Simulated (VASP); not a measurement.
# Pd (Fm-3m) in VASP: notebook

Pd is run at these levels: PBEsol; tasks: single point.

All numbers are computed with VASP 6.6.1; they aren't measurements. Logs are shortened: lines on timing, memory, paths and dates and some standing lists are left out, and cuts for length are marked.

## 1. The cell of the first run

The structure is cubic, space group Fm-3m (No. 225). Conventional cell: a = 3.875 Å, b = 3.875 Å, c = 3.875 Å, α = 90.00°, β = 90.00°, γ = 90.00°. Within 3.6 Å of Pd (site symmetry m-3m) lie 12 Pd at 2.74 Å.

## 2. Single point, PBEsol

INCAR reads:

```
PREC     = Accurate       # precision mode
ENCUT    = 500            # plane-wave cutoff, eV
EDIFF    = 1E-6           # SCF threshold, eV
ISMEAR   = 0              # smearing method
SIGMA    = 0.1            # smearing width, eV
LREAL    = False          # projectors in reciprocal space
LASPH    = True           # aspherical terms in the spheres
NELM     = 120            # most SCF steps
ALGO     = Normal         # electronic algorithm
ISIF     = 2              # what is computed and relaxed
LWAVE    = False          # write WAVECAR
LCHARG   = False          # write CHGCAR
GGA      = PS             # functional
NBANDS   = 11             # bands
GGA_COMPAT= False
```

KPOINTS reads:

```
regular mesh
0
Gamma
  18 18 18
```

POSCAR reads:

```
Pd
1.0
    0.0000000000      1.9374199995      1.9374199995
    1.9374199995      0.0000000000      1.9374199995
    1.9374199995      1.9374199995      0.0000000000
Pd
1
Direct
    0.0000000000      0.0000000000      0.0000000000
```

Potentials or basis: VASP PAW PBE potentials, release 64 (Pd).

On the command line:

```bash
> cat potpaw_PBE.64/Pd/POTCAR > POTCAR
> mpirun -np 1 vasp_std > vasp.out
```

OUTCAR:

```text
PREC = Accurate
   ENCUT = 500
   EDIFF = 1E-6
   ISMEAR = 0
   LREAL = False
   LASPH = True
   NELM = 120
   ISIF = 2
   GGA = PS

 ion  position               nearest neighbor table
   1  0.000  0.000  0.000-

  LATTYP: Found a face centered cubic cell.
 ALAT       =     3.8748399990

  Lattice vectors:

 A1 = (   0.0000000000,   1.9374199995,   1.9374199995)
 A2 = (   1.9374199995,   0.0000000000,   1.9374199995)
 A3 = (   1.9374199995,   1.9374199995,   0.0000000000)

Analysis of symmetry for initial positions (statically):
=====================================================================
 Subroutine PRICEL returns:
 Original cell was already a primitive cell.

 Routine SETGRP: Setting up the symmetry group for a
 face centered cubic supercell.

 Subroutine GETGRP returns: Found 48 space group operations
 (whereof 48 operations were pure point group operations)
 out of a pool of 48 trial point group operations.

The static configuration has the point symmetry O_h .

Analysis of symmetry for dynamics (positions and initial velocities):
=====================================================================
 Subroutine PRICEL returns:
 Original cell was already a primitive cell.

 Routine SETGRP: Setting up the symmetry group for a
 face centered cubic supercell.

 Subroutine GETGRP returns: Found 48 space group operations
 (whereof 48 operations were pure point group operations)
 out of a pool of 48 trial point group operations.

The dynamic configuration has the point symmetry O_h .

 Subroutine INISYM returns: Found 48 space group operations
 (whereof 48 operations are pure point group operations),
 and found     1 'primitive' translations

----------------------------------------------------------------------------------------

                                     Primitive cell

  volume of cell :      14.5446

  direct lattice vectors                    reciprocal lattice vectors
     0.000000000  1.937420000  1.937420000    -0.258075172  0.258075172  0.258075172
     1.937420000  0.000000000  1.937420000     0.258075172 -0.258075172  0.258075172
     1.937420000  1.937420000  0.000000000     0.258075172  0.258075172 -0.258075172

  length of vectors
     2.739925639  2.739925639  2.739925639     0.446999310  0.446999310  0.446999310

  position of ions in fractional coordinates (direct lattice)
     0.000000000  0.000000000  0.000000000

  ion indices of the primitive-cell ions
   primitive index   ion index
                 1           1

----------------------------------------------------------------------------------------

 KPOINTS: regular mesh

Automatic generation of k-mesh.
 Grid dimensions read from file:
 generate k-points for:   18   18   18

 Generating k-lattice:

  Cartesian coordinates                     Fractional coordinates (reciprocal lattice)
    -0.014337510  0.014337510  0.014337510     0.055555556  0.000000000  0.000000000
     0.014337510 -0.014337510  0.014337510     0.000000000  0.055555556  0.000000000
     0.014337510  0.014337510 -0.014337510     0.000000000  0.000000000  0.055555556

  Length of vectors
     0.024833295  0.024833295  0.024833295

  Shift w.r.t. Gamma in fractional coordinates (k-lattice)
     0.000000000  0.000000000  0.000000000

 Subroutine IBZKPT returns following result:
 ===========================================

 Found    195 irreducible k-points:

 Following reciprocal coordinates:
            Coordinates               Weight
  0.000000  0.000000  0.000000      1.000000
  0.055556  0.000000  0.000000      8.000000
  0.111111  0.000000  0.000000      8.000000
  0.166667  0.000000  0.000000      8.000000
  0.222222  0.000000  0.000000      8.000000
  0.277778  0.000000  0.000000      8.000000
[... 16 lines left out ...]
 -0.277778  0.055556  0.000000     24.000000
 -0.222222  0.055556  0.000000     24.000000
 [... further k-points ...]
   k-points           NKPTS =    195   k-points in BZ     NKDIM =    195   number of bands    NBANDS=     11
   number of dos      NEDOS =    301   number of ions     NIONS =      1
   total plane-waves  NPLWV =   8000
   dimension x,y,z NGX =    20 NGY =   20 NGZ =   20
   dimension x,y,z NGXF=    40 NGYF=   40 NGZF=   40
   ions per type =               1
   NGX,Y,Z   is equivalent  to a cutoff of  12.14, 12.14, 12.14 a.u.
   NGXF,Y,Z  is equivalent  to a cutoff of  24.27, 24.27, 24.27 a.u.
 SYSTEM =  unknown system
   PREC   = accura    normal or accurate (medium, high low for compatibility)
   ISTART =      0    job   : 0-new  1-cont  2-samecut
   ICHARG =      2    charge: 1-file 2-atom 10-const
   ISPIN  =      1    spin polarized calculation?
   LNONCOLLINEAR =      F non collinear calculations
   LSORBIT =      F    spin-orbit coupling
   LASPH  =      T    aspherical Exc in radial PAW
   ENCUT  =  500.0 eV  36.75 Ry    6.06 a.u.   5.00  5.00  5.00*2*pi/ulx,y,z
   NELM   =    120;   NELMIN=  2; NELMDL= -5     # of ELM steps
   EDIFF  = 0.1E-05   stopping-criterion for ELM
   LREAL  =      F    real-space projection
   EDIFFG = 0.1E-04   stopping-criterion for IOM
   NSW    =      0    number of steps for IOM
   IBRION =     -1    ionic relax: 0-MD 1-quasi-New 2-CG
   NFREE  =      0    steps in history (QN), initial steepest desc. (CG)
   ISIF   =      2    stress and relaxation
   ISYM   =      2    0-nonsym 1-usesym 2-fastsym
   POTIM  = 0.5000    time-step for ionic-motion
   TEBEG  =    0.0;   TEEND  =   0.0 temperature during run
   PSTRESS=    0.0 pullay stress
   NELECT =      10.0000    total number of electrons
   NUPDOWN=      -1.0000    fix difference up-down
   EMIN   =  10.00;   EMAX   =-10.00  energy-range for DOS
   EFERMI =   0.00;   METHOD = LEGACY
   ISMEAR =     0;   SIGMA  =   0.10  broadening in eV -4-tet -1-fermi 0-gaus
   EFERMI_NEDOS =   21; number of points for ismear=-14 and -15
   IALGO  =     38    algorithm
   IMIX   =      4    mixing-type and parameters
     AMIX     =   0.40;   BMIX     =  1.00
     AMIX_MAG =   1.60;   BMIX_MAG =  1.00
  volume/ion in A,a.u.               =      14.54        98.15
  Fermi-wavevector in a.u.,A,eV,Ry     =   1.444911  2.730486 28.405800  2.087767
  Thomas-Fermi vector in A             =   2.563152
   LORBIT       =      0    0 simple, 1 ext, 2 COOP (PROOUT), +10 PAW based schemes
   GGA     = PS    functional components
   LHFCALC =     F    Hartree Fock is set to
   AEXX    =    0.0000 exact exchange contribution
   IVDW    =     0    specifies the selected vdW correction
   LEPSILON=     F    determine dielectric tensor
   LRPA    =     F    only Hartree local field effects (RPA)
 non-spin polarized calculation
 Gauss-broadening in eV      SIGMA  =   0.10
  energy-cutoff  :      500.00
  volume of cell :       14.54
 maximum number of plane-waves:       380
   NGX =  9   NGY =  9   NGZ =  9

 number of electron      10.0000002 magnetization

 Free energy of the ion-electron system (eV)
  ---------------------------------------------------
  ext. energy  EPLUGINS =         0.00000000
  ---------------------------------------------------
  free energy    TOTEN  =        -5.96943419 eV

  energy without entropy =       -5.95793399  energy(sigma->0) =       -5.96368409

 E-fermi :   9.8625     XC(G=0): -13.4677

 val. band max:        9.8612733127   @ k =  -0.4444   0.3889   0.1111
 cond. band min:       9.8631197077   @ k =   0.5000   0.1111   0.0000
 fundamental gap:      0.0018463950
 Fermi energy:         9.8625008963

 k-point     1 :       0.0000    0.0000    0.0000
  band No.  band energies     occupation
      1       2.5095      2.00000
      2       6.9401      2.00000
      3       6.9401      2.00000
      4       6.9401      2.00000
      5       8.6111      2.00000
      6       8.6111      2.00000
      7      26.9918      0.00000
      8      31.8430      0.00000
      9      31.8430      0.00000
     10      31.8430      0.00000
     11      35.9078      0.00000

 k-point     2 :       0.0556    0.0000    0.0000
  band No.  band energies     occupation
      1       2.6234      2.00000
      2       6.8983      2.00000
      3       6.9804      2.00000
      4       6.9804      2.00000
      5       8.5912      2.00000
      6       8.5912      2.00000
      7      27.1179      0.00000
      8      31.0809      0.00000
      9      31.9772      0.00000
     10      31.9772      0.00000
     11      35.9537      0.00000

 k-point     3 :       0.1111    0.0000    0.0000
  band No.  band energies     occupation
      1       2.9526      2.00000
      2       6.7936      2.00000
      3       7.0857      2.00000
      4       7.0857      2.00000
      5       8.5494      2.00000
      6       8.5494      2.00000
      7      27.4065      0.00000
      8      29.5371      0.00000
      9      32.3589      0.00000
     10      32.3589      0.00000
     11      36.2927      0.00000

 k-point     4 :       0.1667    0.0000    0.0000
  band No.  band energies     occupation
      1       3.4498      2.00000
      2       6.6939      2.00000
      3       7.2041      2.00000
      4       7.2041      2.00000
      5       8.5421      2.00000
      6       8.5421      2.00000
      7      27.1478      0.00000
      8      28.3300      0.00000
      9      32.9171      0.00000
     10      32.9171      0.00000
     11      36.0715      0.00000
[... 239 lines left out ...]
 k-point    22 :      -0.3333    0.0556    0.0000
  band No.  band energies     occupation
      1       4.5906      2.00000
      2       7.0305      2.00000
      3       7.1162      2.00000
      4       8.0597      2.00000
      5       9.1429      2.00000
      6       9.8744      0.86618
      7      20.7568      0.00000
      8      27.1556      0.00000
      9      31.0526      0.00000
     10      33.1377      0.00000
     11      35.8821      0.00000

 k-point    23 :      -0.2778    0.0556    0.0000
  band No.  band energies     occupation
      1       4.5426      2.00000
      2       7.0840      2.00000
      3       7.2309      2.00000
      4       7.2970      2.00000
      5       8.7768      2.00000
      6       9.3949      2.00000
      7      22.7954      0.00000
      8      27.6758      0.00000
      9      31.7013      0.00000
     10      34.6291      0.00000
     11      35.0492      0.00000

 k-point    24 :      -0.2222    0.0556    0.0000
  band No.  band energies     occupation
      1       4.2488      2.00000
      2       6.6977      2.00000
      3       7.2741      2.00000
      4       7.3109      2.00000
      5       8.4819      2.00000
      6       9.0221      2.00000
      7      24.8381      0.00000
      8      28.0915      0.00000
      9      32.1565      0.00000
     10      34.4960      0.00000
     11      34.9268      0.00000

 [... further k-points ...]

------------------------ aborting loop because EDIFF is reached ----------------------------------------

  FORCE on cell =-STRESS in cart. coord.  units (eV):
  Direction    XX          YY          ZZ          XY          YZ          ZX
  --------------------------------------------------------------------------------------
  -------------------------------------------------------------------------------------
  Total       -0.0234337     -0.0234337     -0.0234337     -0.0000000      0.0000000     -0.0000000
  in kB       -2.5813727     -2.5813727     -2.5813727     -0.0000000      0.0000000     -0.0000000
  external PRESSURE =      -2.5813727 kB  Pullay stress =       0.0000000 kB

 VOLUME and BASIS-vectors are now :
 -----------------------------------------------------------------------------
  energy-cutoff  :      500.00
  volume of cell :       14.54
      direct lattice vectors                 reciprocal lattice vectors
     0.000000000  1.937420000  1.937420000    -0.258075172  0.258075172  0.258075172
     1.937420000  0.000000000  1.937420000     0.258075172 -0.258075172  0.258075172
     1.937420000  1.937420000  0.000000000     0.258075172  0.258075172 -0.258075172

 POSITION                                       TOTAL-FORCE (eV/Angst)
 -----------------------------------------------------------------------------------
      0.00000      0.00000      0.00000         0.000000     -0.000000      0.000000
 -----------------------------------------------------------------------------------
    total drift:                                0.000000      0.000000      0.000000

  FREE ENERGIE OF THE ION-ELECTRON SYSTEM (eV)
  ---------------------------------------------------
  free  energy   TOTEN  =        -5.9694341908 eV

  energy  without entropy=       -5.9579339861  energy(sigma->0) =       -5.96368409
```

Wall time 18 s (1 thread of Intel Xeon (Emerald Rapids), shared host); peak memory 0.15 GiB.

What came out:

| Quantity | Value |
| --- | --- |
| Free energy | -5.9694 eV |
| Pressure | -0.3 GPa |
| Band gap on the k mesh | zero (bands 5 and 6 overlap by 1.62 eV) |

Levels at points of the mesh, in eV from the Fermi level:
```tsv
k point	band 2	band 3	band 4	band 5	band 6	band 7	band 8	band 9
(0.00, 0.00, 0.00)	-2.92	-2.92	-2.92	-1.25	-1.25	17.13	21.98	21.98
(0.50, 0.00, 0.00)	-2.97	-2.97	-0.02	-0.02	0.89	7.37	16.49	21.14
(0.50, 0.50, 0.00)	-5.25	-0.04	0.30	0.30	3.25	10.86	13.19	13.19
```

Caveat: the PAW data sets were made with another functional, which shifts forces and pressure a little.

## 3. Single point, PBEsol

This run uses another cell than the first one, of 14.60 Å³/atom.

INCAR reads:

```
SYSTEM = Pd
ALGO = Normal
EDIFF = 1E-6
ENCUT = 500
GGA = PS
GGA_COMPAT = .False.
ISIF = 2
ISMEAR = 0
LASPH = .True.
LCHARG = .True.
LELF = .True.
LREAL = .False.
LVHAR = .True.
LWAVE = .False.
NBANDS = 11
NELM = 120
PREC = Accurate
SIGMA = 0.1
```

KPOINTS reads:

```
k-points
0
Gamma
  8 8 8
  0 0 0
```

POSCAR reads:

```
Pd
1.0
    0.0000000000      1.9400000000      1.9400000000
    1.9400000000      0.0000000000      1.9400000000
    1.9400000000      1.9400000000      0.0000000000
Pd
1
Direct
    0.0000000000      0.0000000000      0.0000000000
```

Potentials or basis: VASP PAW PBE potentials, release 64 (Pd).

On the command line:

```bash
> cat potpaw_PBE.64/Pd/POTCAR > POTCAR
> mpirun -np 1 vasp_std > vasp.out
```

OUTCAR:

```text
SYSTEM = Pd
   EDIFF = 1E-6
   ENCUT = 500
   GGA = PS
   ISIF = 2
   ISMEAR = 0
   LASPH = .True.
   LREAL = .False.
   NELM = 120
   PREC = Accurate

 ion  position               nearest neighbor table
   1  0.000  0.000  0.000-

  LATTYP: Found a face centered cubic cell.
 ALAT       =     3.8800000000

  Lattice vectors:

 A1 = (   0.0000000000,   1.9400000000,   1.9400000000)
 A2 = (   1.9400000000,   0.0000000000,   1.9400000000)
[... 514 lines left out ...]
     10      30.9833      0.00000
     11      36.0394      0.00000

 [... further k-points ...]

------------------------ aborting loop because EDIFF is reached ----------------------------------------

  FORCE on cell =-STRESS in cart. coord.  units (eV):
  Direction    XX          YY          ZZ          XY          YZ          ZX
  --------------------------------------------------------------------------------------
  -------------------------------------------------------------------------------------
  Total       -0.0061677     -0.0061677     -0.0061677     -0.0000000     -0.0000000     -0.0000000
  in kB       -0.6767008     -0.6767008     -0.6767008     -0.0000000     -0.0000000     -0.0000000
  external PRESSURE =      -0.6767008 kB  Pullay stress =       0.0000000 kB

 VOLUME and BASIS-vectors are now :
 -----------------------------------------------------------------------------
  energy-cutoff  :      500.00
  volume of cell :       14.60
      direct lattice vectors                 reciprocal lattice vectors
     0.000000000  1.940000000  1.940000000    -0.257731959  0.257731959  0.257731959
     1.940000000  0.000000000  1.940000000     0.257731959 -0.257731959  0.257731959
     1.940000000  1.940000000  0.000000000     0.257731959  0.257731959 -0.257731959

 POSITION                                       TOTAL-FORCE (eV/Angst)
 -----------------------------------------------------------------------------------
      0.00000      0.00000      0.00000         0.000000      0.000000      0.000000
 -----------------------------------------------------------------------------------
    total drift:                                0.000000     -0.000000     -0.000000

  FREE ENERGIE OF THE ION-ELECTRON SYSTEM (eV)
  ---------------------------------------------------
  free  energy   TOTEN  =        -5.9408071800 eV

  energy  without entropy=       -5.9284106928  energy(sigma->0) =       -5.93460894
```

OSZICAR:

```text
N       E                     dE             d eps       ncg     rms          rms(c)
DAV:   1     0.392964560869E+02    0.39296E+02   -0.50274E+03   646   0.827E+02
DAV:   2    -0.580588797385E+01   -0.45102E+02   -0.43667E+02   722   0.175E+02
DAV:   3    -0.631664762070E+01   -0.51076E+00   -0.50914E+00   774   0.202E+01
DAV:   4    -0.631882573807E+01   -0.21781E-02   -0.21779E-02   773   0.138E+00
DAV:   5    -0.631884891889E+01   -0.23181E-04   -0.23181E-04   851   0.132E-01    0.863E+00
DAV:   6    -0.595346576103E+01    0.36538E+00   -0.16020E+00   776   0.104E+01    0.394E+00
DAV:   7    -0.594558070653E+01    0.78851E-02   -0.28802E-02   778   0.970E-01    0.218E+00
DAV:   8    -0.594083206819E+01    0.47486E-02   -0.14576E-03   796   0.351E-01    0.518E-02
DAV:   9    -0.594080304691E+01    0.29021E-04   -0.20405E-04   880   0.115E-01    0.124E-02
DAV:  10    -0.594080759664E+01   -0.45497E-05   -0.19373E-06   800   0.114E-02    0.810E-03
DAV:  11    -0.594080717995E+01    0.41669E-06   -0.71441E-07   535   0.652E-03
   1 F= -.59408072E+01 E0= -.59346089E+01  d E =-.123965E-01
```

It took 3.6 s on 1 thread of Intel Xeon 8481C, shared host; peak memory 0.12 GiB.

Results:

| Property | Result |
| --- | --- |
| Free energy | -5.9408 eV |
| Pressure | -0.1 GPa |
| Band gap on the k mesh | zero (bands 5 and 6 overlap by 1.63 eV) |

Caveat: the PAW data sets were made with another functional, which shifts forces and pressure a little.

The gap in the log of VASP goes by the Fermi energy; the results here count the filled bands.